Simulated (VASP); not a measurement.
# ZnO (P6_3mc) in VASP: single point with PBE

Aim: the single point of ZnO with PBE.

Program: VASP 6.6.1. These are calculated values, not measurements. Logs are shortened: lines on timing, memory, paths and dates and some standing lists are left out, and cuts for length are marked.

## Step 1: The cell of the first run

It takes space group P6_3mc (No. 186, hexagonal). Conventional cell: a = 3.280 Å, b = 3.280 Å, c = 5.294 Å, α = 90.00°, β = 90.00°, γ = 120.00°. Zn (site symmetry 3m) has 4 O at 2.00 to 2.01 Å within 2.6 Å. Within 2.6 Å of O (site symmetry 3m) lie 4 Zn at 2.00 to 2.01 Å.

## Step 2: Single point, PBE

Input file INCAR:

```
SYSTEM = ZnO
  PREC = Accurate
  ENCUT = 600
  EDIFF = 1E-6
  ISMEAR = -1
  SIGMA = 0.01
  LREAL = .False.
  LASPH = .True.
  NELM = 120
  ALGO = Normal
  ISIF = 2
  LWAVE = .False.
  LCHARG = .False.
  GGA = PE
  NBANDS = 26
  GGA_COMPAT = .False.
```

Input file KPOINTS:

```
regular mesh
0
Gamma
  3 3 2
  0 0 0
```

Input file POSCAR:

```
ZnO
1.0
    3.2799149934      0.0000000000      0.0000000000
   -1.6399574967      2.8404897066      0.0000000000
    0.0000000000      0.0000000000      5.2940484800
Zn O
2 2
Direct
    0.6666666667      0.3333333333      0.5006132100
    0.3333333333      0.6666666667      0.0006132100
    0.6666666667      0.3333333333      0.8796967900
    0.3333333333      0.6666666667      0.3796967900
```

Potentials or basis: VASP PAW PBE potentials, release 64 (Zn, O).

Launch:

```
cat potpaw_PBE.64/Zn/POTCAR potpaw_PBE.64/O/POTCAR > POTCAR
mpirun -np 1 vasp_std > vasp.out
```

OUTCAR:

```text
SYSTEM = ZnO
   PREC = Accurate
   ENCUT = 600
   EDIFF = 1E-6
   ISMEAR = -1
   LREAL = .False.
   LASPH = .True.
   NELM = 120
   ISIF = 2
   GGA = PE

 ion  position               nearest neighbor table
   1  0.667  0.333  0.501-   4 2.00   4 2.00   4 2.00   3 2.01
   2  0.333  0.667  0.001-   3 2.00   3 2.00   3 2.00   4 2.01
   3  0.667  0.333  0.880-   2 2.00   2 2.00   2 2.00   1 2.01
   4  0.333  0.667  0.380-   1 2.00   1 2.00   1 2.00   2 2.01

  LATTYP: Found a hexagonal cell.
 ALAT       =     3.2799149934
 C/A-ratio  =     1.6140810023

  Lattice vectors:

 A1 = (   3.2799149934,   0.0000000000,   0.0000000000)
 A2 = (  -1.6399574967,   2.8404897066,   0.0000000000)
 A3 = (   0.0000000000,   0.0000000000,   5.2940484800)

Analysis of symmetry for initial positions (statically):
=====================================================================
 Subroutine PRICEL returns:
 Original cell was already a primitive cell.

 Routine SETGRP: Setting up the symmetry group for a
 hexagonal supercell.

 Subroutine GETGRP returns: Found 12 space group operations
 (whereof  6 operations were pure point group operations)
 out of a pool of 24 trial point group operations.

The static configuration has the point symmetry C_3v.
 The point group associated with its full space group is C_6v.

Analysis of symmetry for dynamics (positions and initial velocities):
=====================================================================
 Subroutine PRICEL returns:
 Original cell was already a primitive cell.

 Routine SETGRP: Setting up the symmetry group for a
 hexagonal supercell.

 Subroutine GETGRP returns: Found 12 space group operations
 (whereof  6 operations were pure point group operations)
 out of a pool of 24 trial point group operations.

The dynamic configuration has the point symmetry C_3v.
 The point group associated with its full space group is C_6v.

 Subroutine INISYM returns: Found 12 space group operations
 (whereof  6 operations are pure point group operations),
 and found     1 'primitive' translations

----------------------------------------------------------------------------------------

                                     Primitive cell

  volume of cell :      49.3223

  direct lattice vectors                    reciprocal lattice vectors
     3.279914993  0.000000000  0.000000000     0.304885950  0.176025986  0.000000000
    -1.639957497  2.840489707  0.000000000     0.000000000  0.352051971  0.000000000
     0.000000000  0.000000000  5.294048480     0.000000000  0.000000000  0.188891357

  length of vectors
     3.279914993  3.279914993  5.294048480     0.352051971  0.352051971  0.188891357

  position of ions in fractional coordinates (direct lattice)
     0.666666667  0.333333333  0.500613210
     0.333333333  0.666666667  0.000613210
     0.666666667  0.333333333  0.879696790
     0.333333333  0.666666667  0.379696790

  ion indices of the primitive-cell ions
   primitive index   ion index
                 1           1
                 2           2
                 3           3
                 4           4

----------------------------------------------------------------------------------------

 KPOINTS: regular mesh

Automatic generation of k-mesh.
 Grid dimensions read from file:
 generate k-points for:    3    3    2

 Generating k-lattice:

  Cartesian coordinates                     Fractional coordinates (reciprocal lattice)
     0.101628650  0.058675329  0.000000000     0.333333333  0.000000000  0.000000000
     0.000000000  0.117350657  0.000000000     0.000000000  0.333333333  0.000000000
     0.000000000  0.000000000  0.094445678     0.000000000  0.000000000  0.500000000

  Length of vectors
     0.117350657  0.117350657  0.094445678

  Shift w.r.t. Gamma in fractional coordinates (k-lattice)
     0.000000000  0.000000000  0.000000000

 Subroutine IBZKPT returns following result:
 ===========================================

 Found      6 irreducible k-points:

 Following reciprocal coordinates:
            Coordinates               Weight
  0.000000  0.000000  0.000000      1.000000
  0.333333  0.000000  0.000000      6.000000
  0.333333  0.333333  0.000000      2.000000
  0.000000  0.000000  0.500000      1.000000
  0.333333  0.000000  0.500000      6.000000
  0.333333  0.333333  0.500000      2.000000
   k-points           NKPTS =      6   k-points in BZ     NKDIM =      6   number of bands    NBANDS=     26
   number of dos      NEDOS =    301   number of ions     NIONS =      4
   total plane-waves  NPLWV =  32928
   dimension x,y,z NGX =    28 NGY =   28 NGZ =   42
   dimension x,y,z NGXF=    56 NGYF=   56 NGZF=   84
   ions per type =               2   2
   NGX,Y,Z   is equivalent  to a cutoff of  14.19, 14.19, 13.19 a.u.
   NGXF,Y,Z  is equivalent  to a cutoff of  28.38, 28.38, 26.38 a.u.
 SYSTEM =  ZnO
   PREC   = accura    normal or accurate (medium, high low for compatibility)
   ISTART =      0    job   : 0-new  1-cont  2-samecut
   ICHARG =      2    charge: 1-file 2-atom 10-const
   ISPIN  =      1    spin polarized calculation?
   LNONCOLLINEAR =      F non collinear calculations
   LSORBIT =      F    spin-orbit coupling
   LASPH  =      T    aspherical Exc in radial PAW
   ENCUT  =  600.0 eV  44.10 Ry    6.64 a.u.   6.55  6.55 10.57*2*pi/ulx,y,z
   NELM   =    120;   NELMIN=  2; NELMDL= -5     # of ELM steps
   EDIFF  = 0.1E-05   stopping-criterion for ELM
   LREAL  =      F    real-space projection
   EDIFFG = 0.1E-04   stopping-criterion for IOM
   NSW    =      0    number of steps for IOM
   IBRION =     -1    ionic relax: 0-MD 1-quasi-New 2-CG
   NFREE  =      0    steps in history (QN), initial steepest desc. (CG)
   ISIF   =      2    stress and relaxation
   ISYM   =      2    0-nonsym 1-usesym 2-fastsym
   POTIM  = 0.5000    time-step for ionic-motion
   TEBEG  =    0.0;   TEEND  =   0.0 temperature during run
   PSTRESS=    0.0 pullay stress
   NELECT =      36.0000    total number of electrons
   NUPDOWN=      -1.0000    fix difference up-down
   EMIN   =  10.00;   EMAX   =-10.00  energy-range for DOS
   EFERMI =   0.00;   METHOD = LEGACY
   ISMEAR =    -1;   SIGMA  =   0.01  broadening in eV -4-tet -1-fermi 0-gaus
   EFERMI_NEDOS =   21; number of points for ismear=-14 and -15
   IALGO  =     38    algorithm
   IMIX   =      4    mixing-type and parameters
     AMIX     =   0.40;   BMIX     =  1.00
     AMIX_MAG =   1.60;   BMIX_MAG =  1.00
  volume/ion in A,a.u.               =      12.33        83.21
  Fermi-wavevector in a.u.,A,eV,Ry     =   1.473990  2.785436 29.560635  2.172645
  Thomas-Fermi vector in A             =   2.588816
   LORBIT       =      0    0 simple, 1 ext, 2 COOP (PROOUT), +10 PAW based schemes
   GGA     = PE    functional components
   LHFCALC =     F    Hartree Fock is set to
   AEXX    =    0.0000 exact exchange contribution
   IVDW    =     0    specifies the selected vdW correction
   LEPSILON=     F    determine dielectric tensor
   LRPA    =     F    only Hartree local field effects (RPA)
 non-spin polarized calculation
  energy-cutoff  :      600.00
  volume of cell :       49.32
 maximum number of plane-waves:      1677
 NGX is ok and might be reduce to    28

 number of electron      36.0000014 magnetization

 Free energy of the ion-electron system (eV)
  ---------------------------------------------------
  ext. energy  EPLUGINS =         0.00000000
  ---------------------------------------------------
  free energy    TOTEN  =       -17.74182255 eV

  energy without entropy =      -17.74182255  energy(sigma->0) =      -17.74182255

 E-fermi :   1.1709     XC(G=0): -10.7070

 val. band max:        0.9442097826   @ k =   0.0000   0.0000   0.0000
 cond. band min:       1.6429513301   @ k =   0.0000   0.0000   0.0000
 fundamental gap:      0.6987415475
 Fermi energy:         1.1709258223

 k-point     1 :       0.0000    0.0000    0.0000
  band No.  band energies     occupation
      1     -16.8682      2.00000
      2     -16.1974      2.00000
      3      -4.6205      2.00000
      4      -4.6205      2.00000
      5      -4.5846      2.00000
      6      -4.4575      2.00000
[... 18 lines left out ...]
     25      14.8326      0.00000
     26      14.8326      0.00000

 k-point     2 :       0.3333    0.0000    0.0000
  band No.  band energies     occupation
      1     -16.4230      2.00000
      2     -16.0390      2.00000
      3      -4.8792      2.00000
      4      -4.5511      2.00000
      5      -4.4214      2.00000
      6      -4.2195      2.00000
[... 18 lines left out ...]
     25      14.1152      0.00000
     26      14.7640      0.00000

 k-point     3 :       0.3333    0.3333    0.0000
  band No.  band energies     occupation
      1     -16.0754      2.00000
      2     -16.0754      2.00000
      3      -4.6538      2.00000
      4      -4.2688      2.00000
      5      -4.2688      2.00000
      6      -3.9026      2.00000
[... 18 lines left out ...]
     25      13.9222      0.00000
     26      14.3278      0.00000

 k-point     4 :       0.0000    0.0000    0.5000
  band No.  band energies     occupation
      1     -16.5415      2.00000
      2     -16.5415      2.00000
      3      -4.7959      2.00000
      4      -4.7959      2.00000
      5      -4.5529      2.00000
      6      -4.5529      2.00000
[... 18 lines left out ...]
     25      13.9121      0.00000
     26      13.9121      0.00000

 k-point     5 :       0.3333    0.0000    0.5000
  band No.  band energies     occupation
      1     -16.2274      2.00000
      2     -16.2274      2.00000
      3      -4.9554      2.00000
      4      -4.9554      2.00000
      5      -4.2583      2.00000
      6      -4.2583      2.00000
[... 18 lines left out ...]
     25      14.3409      0.00000
     26      14.3409      0.00000

 k-point     6 :       0.3333    0.3333    0.5000
  band No.  band energies     occupation
      1     -16.0661      2.00000
      2     -16.0661      2.00000
      3      -4.6044      2.00000
      4      -4.6044      2.00000
      5      -4.4020      2.00000
      6      -4.4020      2.00000
[... 18 lines left out ...]
     25      16.4502      0.00000
     26      16.4887      0.00000

------------------------ aborting loop because EDIFF is reached ----------------------------------------

  FORCE on cell =-STRESS in cart. coord.  units (eV):
  Direction    XX          YY          ZZ          XY          YZ          ZX
  --------------------------------------------------------------------------------------
  -------------------------------------------------------------------------------------
  Total        0.3888687      0.3888687      0.0309234      0.0000000     -0.0000000      0.0000000
  in kB       12.6319347     12.6319347      1.0045084      0.0000000     -0.0000000      0.0000000
  external PRESSURE =       8.7561259 kB  Pullay stress =       0.0000000 kB

 VOLUME and BASIS-vectors are now :
 -----------------------------------------------------------------------------
  energy-cutoff  :      600.00
  volume of cell :       49.32
      direct lattice vectors                 reciprocal lattice vectors
     3.279914993  0.000000000  0.000000000     0.304885950  0.176025986  0.000000000
    -1.639957497  2.840489707  0.000000000     0.000000000  0.352051971  0.000000000
     0.000000000  0.000000000  5.294048480     0.000000000  0.000000000  0.188891357

 POSITION                                       TOTAL-FORCE (eV/Angst)
 -----------------------------------------------------------------------------------
      1.63996      0.94683      2.65027        -0.000000     -0.000000      0.017547
     -0.00000      1.89366      0.00325        -0.000000      0.000000      0.017547
      1.63996      0.94683      4.65716        -0.000000      0.000000     -0.017547
     -0.00000      1.89366      2.01013         0.000000     -0.000000     -0.017547
 -----------------------------------------------------------------------------------
    total drift:                                0.000000      0.000000     -0.000001

  FREE ENERGIE OF THE ION-ELECTRON SYSTEM (eV)
  ---------------------------------------------------
  free  energy   TOTEN  =       -17.7418225472 eV

  energy  without entropy=      -17.7418225472  energy(sigma->0) =      -17.74182255
```

Wall time 20 s (1 thread of Intel Xeon 8259CL, shared host); peak memory 0.17 GiB.

Results:

* Free energy: -17.7418 eV
* Pressure: 0.9 GPa
* Largest force: 0.018 eV/Å
* Band gap on the k mesh: 0.70 eV

Forces in eV/Å, atoms in the order of the input:
```
Zn   0.000  0.000  0.018
Zn   0.000  0.000  0.018
O    0.000  0.000 -0.018
O    0.000  0.000 -0.018
```

Stress tensor (GPa, compression positive):
```
1.26 0.00 0.00
0.00 1.26 0.00
0.00 0.00 0.10
```

Caveat: the k points lie up to 0.74 Å⁻¹ apart; semilocal functionals underestimate gaps, and a narrow one can read as zero.
